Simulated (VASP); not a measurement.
P:

```xyz
1
Lattice="2.5300 0.0000 0.0000 0.0000 2.5300 0.0000 0.0000 0.0000 2.5300" Properties=species:S:1:pos:R:3 pbc="T T T"
P     0.0000    0.0000    0.0000
```

This isn't the form of P at room conditions, which is orthorhombic.

| Quantity | Value |
| --- | --- |
| Program | VASP 6.6.1 |
| Task | relaxation of cell and atoms |
| Functional | LDA |
| Potentials or basis | VASP PAW LDA potentials, release 64 (P) |
| Cutoff | 600 eV |
| k mesh | 17 × 17 × 17 |
| Occupations | fermi-dirac, width 0.02 eV |
| Spin | no spin polarisation |

At the start: pressure -13.0 GPa; volume 16.19 Å³/atom.

Question: Where does the relaxation end?

Answer: Over 3 steps the energy falls by 105.2 meV/atom and the volume is 13.98 Å³/atom (-13.7 %); space group Pm-3m (No. 221, to 0.1 Å) before and after.

The path:
```
step  energy change (eV)  largest force (eV/Å)  pressure (GPa)  volume (Å³)
   1              0.0000                0.0000          -13.04        16.19
   2             -0.0899                0.0000            7.21        13.30
   3             -0.1052                0.0000            0.06        13.98
```

Final structure:
```
P
1.0
     2.40890    0.00000    0.00000
     0.00000    2.40890    0.00000
     0.00000    0.00000    2.40890
P
1
Direct
  0.00000 0.00000 0.00000
```

Caveat: an odd number of electrons without spin polarisation forces a metal; a magnetic or distorted state may lie lower.

Time and hardware: the LDA cell relaxation behind this needed 22 s of wall time on one MPI rank of Intel Xeon 8481C. Launch command: `mpirun -np 1 vasp_std > vasp.out`. The host was shared with other jobs.
